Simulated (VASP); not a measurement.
# TiMo59S119 (a cell with a defect) in VASP: a series of runs

TiMo59S119 (a cell with a defect) is run at these levels: PBE; tasks: single point.

Everything below comes from runs of VASP 6.6.1. Logs are shortened: lines on timing, memory, paths and dates and some standing lists are left out, and cuts for length are marked.

### 1 The cell of the first run

The cell holds a defect, 179 atoms: a = 15.612 Å, b = 16.224 Å, c = 12.083 Å, α = 90.00°, β = 90.00°, γ = 90.00°.

### 2 Single point, PBE

File INCAR:

```
SYSTEM = TiMo59S119
PREC = Accurate
ENCUT = 400
EDIFF = 1E-6
ISMEAR = -1
SIGMA = 0.01
LREAL = Auto
LASPH = .True.
NELM = 120
ALGO = Normal
ISIF = 2
LWAVE = .False.
LCHARG = .False.
GGA = PE
NELECT = 1550.0
NBANDS = 871
GGA_COMPAT = .False.
LUSENCCL = .False.
```

File KPOINTS:

```
Automatic mesh
0
Gamma
  1 1 1
  0 0 0
```

File POSCAR:

```
TiMo59S119
1.0
   15.6116446600      0.0000001400      0.0000000000
   -0.0000001500     16.2240970400      0.0000000000
    0.0000000000      0.0000000000     12.0827026900
Mo S Ti
59 119 1
Direct
   -0.0000198548      0.2216985014      0.2512123387
    0.0999458444      0.0553034775      0.2513637121
   -0.0000915972      0.1112207352      0.7512691682
    0.0999177906      0.2779008887      0.7512857208
    0.0008512289      0.5556014598      0.2506959807
    0.0995018841      0.3886493017      0.2506209974
[... 171 lines left out ...]
    0.9004731691      0.9440502504      0.1210425380
    0.6142119739      0.5475586032      0.2501143227
```

Potentials or basis: VASP PAW PBE potentials, release 64 (Mo_sv, S, Ti_sv).

On the command line:

```sh
$ cat potpaw_PBE.64/Mo_sv/POTCAR potpaw_PBE.64/S/POTCAR potpaw_PBE.64/Ti_sv/POTCAR > POTCAR
$ mpirun -np 1 vasp_gam > vasp.out
```

OUTCAR:

```text
SYSTEM = TiMo59S119
   PREC = Accurate
   ENCUT = 400
   EDIFF = 1E-6
   ISMEAR = -1
   LREAL = Auto
   LASPH = .True.
   NELM = 120
   ISIF = 2
   GGA = PE
   NELECT = 1550.0

 ion  position               nearest neighbor table
   1  1.000  0.222  0.251- 162 2.39  67 2.39 158 2.39  63 2.39  66 2.39  62 2.39  48 3.11  13 3.11
                             2 3.12  53 3.12  49 3.12   6 3.12
   2  0.100  0.055  0.251-  90 2.39  62 2.39  66 2.39  86 2.39  83 2.39  79 2.39  21 3.11  49 3.12
                             9 3.12  14 3.12   1 3.12  13 3.12
   3  1.000  0.111  0.751-  65 2.39 160 2.39  64 2.39 156 2.39  60 2.39  61 2.39  59 3.12  15 3.12
                            12 3.12   4 3.12  50 3.12  51 3.12
   4  0.100  0.278  0.751-  88 2.39  64 2.39  73 2.39  60 2.39  84 2.39  69 2.39  19 3.12   7 3.12
                            51 3.12   3 3.12  15 3.12  16 3.12
   5  0.001  0.556  0.251-  75 2.39 166 2.39  71 2.39 170 2.39  74 2.39  70 2.40  52 3.08  17 3.09
                             6 3.12  10 3.12  57 3.12  53 3.13
   6  0.100  0.389  0.251-  98 2.38  94 2.39  74 2.39  70 2.39  67 2.39  63 2.39  53 3.11   5 3.12
                            13 3.12  18 3.12   1 3.12  17 3.13
   7  1.000  0.445  0.751-  72 2.39  73 2.39  69 2.39 168 2.39  68 2.39 164 2.39  51 3.12   4 3.12
                            54 3.12  19 3.12   8 3.12  55 3.12
   8  0.100  0.611  0.751-  81 2.39  72 2.39  68 2.39  77 2.39  96 2.39  92 2.39  23 3.12  11 3.12
                             7 3.12  19 3.12  55 3.12  20 3.12
   9  0.000  0.889  0.251-  82 2.39  78 2.39  83 2.39  79 2.39 174 2.39 178 2.39  49 3.11  57 3.12
[... 25 lines left out ...]
  22  0.302  0.722  0.250- 129 2.39 106 2.40  99 2.40 102 2.40 125 2.41  95 2.41  34 3.08  29 3.08
                            17 3.13  33 3.13  10 3.15  21 3.15
  23  0.200  0.778  0.751-  77 2.39 100 2.39  81 2.39 104 2.39 105 2.39 101 2.39   8 3.12  24 3.12
                            12 3.12  35 3.12  20 3.12  11 3.12
  24  0.300  0.945  0.751- 104 2.39 127 2.39 100 2.39 123 2.39  85 2.39  89 2.39  23 3.12  12 3.12
                            15 3.12  36 3.12  27 3.12  35 3.12
  25  0.399  0.222  0.251- 114 2.39 110 2.39 115 2.39 111 2.39  91 2.39  87 2.39  18 3.11  14 3.11
                            26 3.12  13 3.12  30 3.13  37 3.14
  26  0.500  0.056  0.251- 130 2.38 126 2.38 137 2.39 133 2.39 114 2.39 110 2.39  37 3.11  25 3.12
                            33 3.12  44 3.12  14 3.12  38 3.13
  27  0.400  0.111  0.751- 113 2.39  89 2.39  85 2.39 109 2.39 112 2.39 108 2.39  16 3.12  39 3.12
                            15 3.12  36 3.12  28 3.12  24 3.12
  28  0.500  0.278  0.751- 131 2.39 108 2.39 135 2.39 112 2.39 120 2.39 117 2.39  31 3.12  16 3.12
                            42 3.12  39 3.12  40 3.12  27 3.12
  29  0.393  0.553  0.248- 122 2.25  99 2.36  95 2.36 121 2.36 118 2.38  17 3.03  18 3.05  22 3.08
                            30 3.13  34 3.33
  30  0.499  0.390  0.251- 118 2.39 111 2.39 115 2.39 121 2.40 145 2.41 141 2.41  18 3.12  29 3.13
                            25 3.13 179 3.13  37 3.15  41 3.15
  31  0.400  0.445  0.751- 120 2.39  93 2.39 117 2.39 119 2.39  97 2.39 116 2.39  20 3.12  42 3.12
                            28 3.12  32 3.12  19 3.12  16 3.12
  32  0.500  0.611  0.751- 119 2.39 143 2.39 128 2.39 139 2.39 116 2.39 124 2.39  43 3.12  42 3.12
                            20 3.12  46 3.12  35 3.12  31 3.12
  33  0.399  0.890  0.249- 107 2.38 130 2.39 103 2.39 125 2.39 126 2.40 129 2.41  34 3.03  21 3.10
                            14 3.10  26 3.12  22 3.13  44 3.16
  34  0.499  0.730  0.248- 122 2.25 125 2.36 129 2.36 153 2.36 149 2.38  33 3.03  44 3.04  22 3.08
                            45 3.13  29 3.33
  35  0.400  0.778  0.751- 105 2.39 123 2.39 101 2.39 127 2.39 128 2.39 124 2.39  46 3.12  20 3.12
                            32 3.12  23 3.12  36 3.12  24 3.12
  36  0.500  0.945  0.751- 127 2.39 151 2.39 123 2.39 147 2.39 113 2.39 109 2.39  47 3.12  27 3.12
                            24 3.12  39 3.12  46 3.12  35 3.12
  37  0.600  0.222  0.251- 137 2.39 133 2.39 138 2.39 134 2.39 111 2.40 115 2.40  41 3.08  26 3.11
                            38 3.11  48 3.13  25 3.14  30 3.15
  38  0.700  0.056  0.251- 154 2.39 150 2.39 161 2.39 157 2.39 137 2.39 133 2.40  44 3.10  48 3.11
                            37 3.11  56 3.12  49 3.13  26 3.13
  39  0.600  0.111  0.751- 113 2.39 132 2.39 136 2.39 109 2.39 135 2.39 131 2.39  40 3.12  28 3.12
                            27 3.12  50 3.12  36 3.12  47 3.12
  40  0.700  0.278  0.751- 135 2.39 144 2.39 140 2.39 131 2.39 155 2.39 159 2.39  39 3.12  28 3.12
                            42 3.12  54 3.12  50 3.12  51 3.12
  41  0.701  0.385  0.250- 138 2.38 134 2.38 141 2.39 169 2.40 165 2.40 145 2.41 179 2.96  37 3.08
                            48 3.09  53 3.12  30 3.15  52 3.21
  42  0.600  0.445  0.751- 120 2.39 140 2.39 117 2.39 144 2.39 143 2.39 139 2.39  32 3.12  31 3.12
                            28 3.12  40 3.12  54 3.12  43 3.12
  43  0.700  0.611  0.751- 152 2.39 163 2.39 148 2.39 167 2.39 143 2.39 139 2.39  32 3.12  46 3.12
[... 150 lines left out ...]
 177  0.800  0.778  0.122-  56 2.39  45 2.39  57 2.39
 178  0.900  0.944  0.121-  56 2.39  49 2.39   9 2.39
 179  0.614  0.548  0.250- 122 2.24 145 2.35 146 2.35 141 2.35 142 2.36  52 2.96  41 2.96  30 3.13
                            45 3.13

  LATTYP: Found a simple orthorhombic cell.
 ALAT       =    12.0827026900
 B/A-ratio  =     1.2920656132
 C/A-ratio  =     1.3427539729

  Lattice vectors:

 A1 = (   0.0000000000,   0.0000000000,  12.0827026900)
 A2 = (  15.6116446600,   0.0000001400,   0.0000000000)
 A3 = (  -0.0000001500,  16.2240970400,   0.0000000000)

Analysis of symmetry for initial positions (statically):
=====================================================================
 Subroutine PRICEL returns:
 Original cell was already a primitive cell.

 Routine SETGRP: Setting up the symmetry group for a
 simple orthorhombic supercell.

 Subroutine GETGRP returns: Found  1 space group operations
 (whereof  1 operations were pure point group operations)
 out of a pool of  8 trial point group operations.

The static configuration has the point symmetry C_1 .

Analysis of symmetry for dynamics (positions and initial velocities):
=====================================================================
 Subroutine PRICEL returns:
 Original cell was already a primitive cell.

 Routine SETGRP: Setting up the symmetry group for a
 simple orthorhombic supercell.

 Subroutine GETGRP returns: Found  1 space group operations
 (whereof  1 operations were pure point group operations)
 out of a pool of  8 trial point group operations.

The dynamic configuration has the point symmetry C_1 .

 Subroutine INISYM returns: Found  1 space group operations
 (whereof  1 operations are pure point group operations),
 and found     1 'primitive' translations

----------------------------------------------------------------------------------------

                                     Primitive cell

  volume of cell :    3060.3654

  direct lattice vectors                    reciprocal lattice vectors
    15.611644660  0.000000140  0.000000000     0.064054750  0.000000001 -0.000000000
    -0.000000150 16.224097040  0.000000000    -0.000000001  0.061636712  0.000000000
     0.000000000  0.000000000 12.082702690     0.000000000 -0.000000000  0.082762940

  length of vectors
    15.611644660 16.224097040 12.082702690     0.064054750  0.061636712  0.082762940

  position of ions in fractional coordinates (direct lattice)
     0.999980145  0.221698501  0.251212339
     0.099945844  0.055303477  0.251363712
     0.999908403  0.111220735  0.751269168
     0.099917791  0.277900889  0.751285721
     0.000851229  0.555601460  0.250695981
     0.099501884  0.388649302  0.250620997
[... 103 lines left out ...]
     0.399799006  0.111666304  0.381194019
     0.499839524  0.278260042  0.380005626
   k-points           NKPTS =      1   k-points in BZ     NKDIM =      1   number of bands    NBANDS=    871
   number of dos      NEDOS =    301   number of ions     NIONS =    179
   total plane-waves  NPLWV = 933120
   dimension x,y,z NGX =   108 NGY =  108 NGZ =   80
   dimension x,y,z NGXF=   216 NGYF=  216 NGZF=  160
   ions per type =              59 119   1
   NGX,Y,Z   is equivalent  to a cutoff of  11.50, 11.07, 11.01 a.u.
   NGXF,Y,Z  is equivalent  to a cutoff of  23.00, 22.13, 22.01 a.u.
 SYSTEM =  TiMo59S119
   PREC   = accura    normal or accurate (medium, high low for compatibility)
   ISTART =      0    job   : 0-new  1-cont  2-samecut
   ICHARG =      2    charge: 1-file 2-atom 10-const
   ISPIN  =      1    spin polarized calculation?
   LNONCOLLINEAR =      F non collinear calculations
   LSORBIT =      F    spin-orbit coupling
   LASPH  =      T    aspherical Exc in radial PAW
   ENCUT  =  400.0 eV  29.40 Ry    5.42 a.u.  25.46 26.46 19.70*2*pi/ulx,y,z
   NELM   =    120;   NELMIN=  2; NELMDL= -5     # of ELM steps
   EDIFF  = 0.1E-05   stopping-criterion for ELM
   LREAL  =      T    real-space projection
   EDIFFG = 0.1E-04   stopping-criterion for IOM
   NSW    =      0    number of steps for IOM
   IBRION =     -1    ionic relax: 0-MD 1-quasi-New 2-CG
   NFREE  =      0    steps in history (QN), initial steepest desc. (CG)
   ISIF   =      2    stress and relaxation
   ISYM   =      2    0-nonsym 1-usesym 2-fastsym
   POTIM  = 0.5000    time-step for ionic-motion
   TEBEG  =    0.0;   TEEND  =   0.0 temperature during run
   PSTRESS=    0.0 pullay stress
   NELECT =    1550.0000    total number of electrons
   NUPDOWN=      -1.0000    fix difference up-down
   EMIN   =  10.00;   EMAX   =-10.00  energy-range for DOS
   EFERMI =   0.00;   METHOD = LEGACY
   ISMEAR =    -1;   SIGMA  =   0.01  broadening in eV -4-tet -1-fermi 0-gaus
   EFERMI_NEDOS =   21; number of points for ismear=-14 and -15
   IALGO  =     38    algorithm
   IMIX   =      4    mixing-type and parameters
     AMIX     =   0.40;   BMIX     =  1.00
     AMIX_MAG =   1.60;   BMIX_MAG =  1.00
  volume/ion in A,a.u.               =      17.10       115.38
  Fermi-wavevector in a.u.,A,eV,Ry     =   1.304951  2.466000 23.169332  1.702898
  Thomas-Fermi vector in A             =   2.435853
   LORBIT       =      0    0 simple, 1 ext, 2 COOP (PROOUT), +10 PAW based schemes
   GGA     = PE    functional components
   LHFCALC =     F    Hartree Fock is set to
   AEXX    =    0.0000 exact exchange contribution
   IVDW    =     0    specifies the selected vdW correction
   LEPSILON=     F    determine dielectric tensor
   LRPA    =     F    only Hartree local field effects (RPA)
 non-spin polarized calculation
  energy-cutoff  :      400.00
  volume of cell :     3060.37
 maximum number of plane-waves:     27791
 NGX is ok and might be reduce to   108
   NGX = 51   NGY = 53   NGZ = 39

 number of electron    1550.0000336 magnetization

 Free energy of the ion-electron system (eV)
  ---------------------------------------------------
  ext. energy  EPLUGINS =         0.00000000
  ---------------------------------------------------
  free energy    TOTEN  =     -1309.71669495 eV

  energy without entropy =    -1309.71669495  energy(sigma->0) =    -1309.71669495

 E-fermi :   7.7533     XC(G=0): -11.0561

 val. band max:        7.5319074495   @ k =   0.0000   0.0000   0.0000
 cond. band min:       7.9751939236   @ k =   0.0000   0.0000   0.0000
 fundamental gap:      0.4432864740
 Fermi energy:         7.7532759932

 k-point     1 :       0.0000    0.0000    0.0000
  band No.  band energies     occupation
      1     -53.5032      2.00000
      2     -53.4745      2.00000
      3     -53.4672      2.00000
      4     -53.4401      2.00000
      5     -53.4387      2.00000
      6     -53.4276      2.00000
[... 779 lines left out ...]
    786       9.1406      0.00000
    787       9.1706      0.00000
 [bands above 787 left out]

------------------------ aborting loop because EDIFF is reached ----------------------------------------

  FORCE on cell =-STRESS in cart. coord.  units (eV):
  Direction    XX          YY          ZZ          XY          YZ          ZX
  --------------------------------------------------------------------------------------
  -------------------------------------------------------------------------------------
  Total      109.9025037    110.6844807     55.2647124      0.0631356     -0.2194613      0.2831535
  in kB       57.5366916     57.9460760     28.9324502      0.0330530     -0.1148934      0.1482379
  external PRESSURE =      48.1384060 kB  Pullay stress =       0.0000000 kB

 VOLUME and BASIS-vectors are now :
 -----------------------------------------------------------------------------
  energy-cutoff  :      400.00
  volume of cell :     3060.37
      direct lattice vectors                 reciprocal lattice vectors
    15.611644660  0.000000140  0.000000000     0.064054750  0.000000001 -0.000000000
    -0.000000150 16.224097040  0.000000000    -0.000000001  0.061636712  0.000000000
     0.000000000  0.000000000 12.082702690     0.000000000 -0.000000000  0.082762940

 POSITION                                       TOTAL-FORCE (eV/Angst)
 -----------------------------------------------------------------------------------
     15.61133      3.59686      3.03532        -0.000056      0.005011     -0.004540
      1.56032      0.89725      3.03715         0.003235      0.000859     -0.002038
     15.61021      1.80446      9.07736        -0.000155      0.000083     -0.000897
      1.55988      4.50869      9.07756         0.000912      0.000092     -0.000624
      0.01329      9.01413      3.02909        -0.003330     -0.004810     -0.013091
      1.55339      6.30548      3.02818         0.009321      0.005167     -0.011275
[... 171 lines left out ...]
     14.05787     15.31636      1.46252         0.000442     -0.000150      0.015945
      9.58886      8.88364      3.02206        -0.196690      0.118540      0.064353
 -----------------------------------------------------------------------------------
    total drift:                                0.002259      0.002209     -0.002309

  FREE ENERGIE OF THE ION-ELECTRON SYSTEM (eV)
  ---------------------------------------------------
  free  energy   TOTEN  =     -1309.7166949536 eV

  energy  without entropy=    -1309.7166949534  energy(sigma->0) =    -1309.71669495
```

It took 5.7 min on 1 × NVIDIA H100 80GB with 1 thread of AMD EPYC 7R13 (Zen 3), shared host; peak memory 2.4 GiB.

Results:

- Free energy: -1309.7167 eV
- Largest force: 0.766 eV/Å

Caveat: the k points lie up to 0.52 Å⁻¹ apart; the cell carries a net charge on a neutralising background, which shifts energy and pressure; the cell is charged against a uniform background, so pressure and absolute levels hang on convention.

[end of part 1 of 2]
